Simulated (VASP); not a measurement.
Crystal: Sb.

```
CELL_PARAMETERS angstrom
0.00000 2.41014 2.41014
2.41014 0.00000 2.41014
2.41014 2.41014 0.00000
ATOMIC_POSITIONS crystal
Sb 0.00000 0.00000 0.00000
```

This isn't the form of Sb at room conditions, which is rhombohedral.

| Property | Result |
| --- | --- |
| Program | VASP 6.6.1 |
| Task | relaxation of cell and atoms |
| Functional | PBE |
| Potentials or basis | VASP PAW PBE potentials, release 64 (Sb) |
| Cutoff | 500 eV |
| k mesh | 14 × 14 × 14 |
| Occupations | fermi-dirac, width 0.08 eV |
| Spin | no spin polarisation |

At the start: pressure -1.2 GPa; volume 28.00 Å³/atom.

Q: Where does the relaxation end?

A: Over 3 steps the energy falls by 2.3 meV/atom and the volume is 27.40 Å³/atom (-2.1 %); space group Fm-3m (No. 225, to 0.1 Å) before and after.

The path:
| step | energy change (eV) | largest force (eV/Å) | pressure (GPa) | volume (Å³) |
| --- | --- | --- | --- | --- |
| 1 | 0.0000 | 0.0000 | -1.22 | 28.00 |
| 2 | -0.0019 | 0.0000 | 0.57 | 27.15 |
| 3 | -0.0023 | 0.0000 | 0.00 | 27.40 |

Final structure:
```xyz
1
Lattice="0.0000 2.3929 2.3929 2.3929 0.0000 2.3929 2.3929 2.3929 0.0000" Properties=species:S:1:pos:R:3 pbc="T T T"
Sb    0.0000    0.0000    0.0000
```

Caveat: an odd number of electrons without spin polarisation forces a metal; a magnetic or distorted state may lie lower.

The PBE cell relaxation behind this took 30 s (wall time) on one MPI rank of Intel Xeon (Emerald Rapids). The command was `mpirun -np 1 vasp_std > vasp.out`. The host was shared, so the time is rough.
